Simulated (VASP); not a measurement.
Set up this calculation in VASP 6.6.1, as the native input.

| Item | Value |
| --- | --- |
| Task | single point |
| Functional | PBE |
| Dispersion | D3(BJ) |
| Potentials or basis | VASP PAW PBE potentials, release 64 (O, H, C) |
| Cutoff | 520 eV |
| k mesh | 1 × 1 × 1 |
| Occupations | fermi-dirac, width 0.02 eV |
| Spin | no spin polarisation |
| Dipole correction | no |
| Further INCAR settings | ALGO = Normal; EDIFF = 1e-06; NBANDS = 60 |

The structure of H20CO9 lies in POSCAR:

```
H20CO9
1.0
    6.7459970000      0.0000000000      0.0000000000
    0.0000000000      6.7459970000      0.0000000000
    0.0000000000      0.0000000000      6.7459970000
O H C
9 20 1
Direct
    0.3466055499      0.9999411503      0.7419807628
    0.6538988974      0.3476728495      0.5383488905
   -0.0070412127      0.4825676620      1.0016903358
    0.5248742328      0.6345689155      0.2545509581
    0.1560629215      0.6490071075      0.3352210207
    0.7622891027      0.7607622713      0.8176107994
    0.7646164088      0.1304625543      0.0410762116
    0.9824789427     -0.0163356135      0.5194043223
    0.4120369458      0.2850579388      0.0456567057
    0.4209755800      1.1162471611      0.7681296034
    0.4279278511      0.9065969048      0.6809371543
    0.7289952842      0.4378300198      0.6258081645
    0.6066857130      0.4532762170      0.4397719121
    0.1348206944      0.4346132973      0.9967985459
   -0.0803439432      0.3602877380      1.0380229935
    0.3751854618      0.6659801361      0.2734510555
    0.5737180138      0.7485772674      0.1768456167
    0.1157278902      0.7838722727      0.3692115487
    0.0802994724      0.6155502293      0.2096502563
    0.8477768371      0.8307445141      0.7181740520
    0.8496594351      0.6540767806      0.8654021044
    0.6260898130      0.1775126790      0.0090423995
    0.7757341131      0.0096205201     -0.0462792972
    0.9170178997      0.1148829447      0.5079456750
    1.1009047291      0.0054995577      0.6026388687
    0.3919806072      0.0082567484      0.2067596532
    0.4593983662      0.4150164905      0.1093240925
    0.4215240534      0.2239550359      0.3412245810
    0.1928699346      0.1773199721      0.2276312901
    0.3523571090      0.1751705493      0.2122443873
```

One way to write it, as run:

INCAR

```
SYSTEM = H20CO9
PREC     = Accurate       ! precision mode
ENCUT    = 520            ! plane-wave cutoff, eV
EDIFF    = 1E-6           ! SCF threshold, eV
ISMEAR   = -1             ! smearing method
SIGMA    = 0.02           ! smearing width, eV
LREAL    = .FALSE.        ! projectors in reciprocal space
LASPH    = .TRUE.         ! aspherical terms in the spheres
NELM     = 120            ! most SCF steps
ALGO     = Normal         ! electronic algorithm
ISIF     = 2              ! what is computed and relaxed
LWAVE    = .FALSE.        ! write WAVECAR
LCHARG   = .TRUE.         ! write CHGCAR
GGA      = PE             ! functional
IVDW     = 12             ! dispersion correction
LELF     = .TRUE.         ! ELF
LVHAR    = .TRUE.       
NBANDS   = 60             ! bands
GGA_COMPAT= .FALSE.
```

KPOINTS

```
Automatic mesh
0
G
  1 1 1
  0 0 0
```

Potentials or basis: VASP PAW PBE potentials, release 64 (O, H, C).

Launch:

```bash
$ cat potpaw_PBE.64/O/POTCAR potpaw_PBE.64/H/POTCAR potpaw_PBE.64/C/POTCAR > POTCAR
$ mpirun -np 1 vasp_gam > vasp.out
```

It gave:

```yaml
Pressure: -0.7 GPa
Largest_force: 3.234 eV/Å
Dispersion_energy_per_atom: -0.034 eV
```

Caveat: the k points lie up to 0.93 Å⁻¹ apart, too coarse for converged energies, forces and pressures.

Run time: 47 s on 1 thread of Intel(R) Xeon(R) Platinum 8259CL CPU @ 2.50GHz (Skylake/Cascade Lake), on a shared host, peak memory 0.32 GiB.
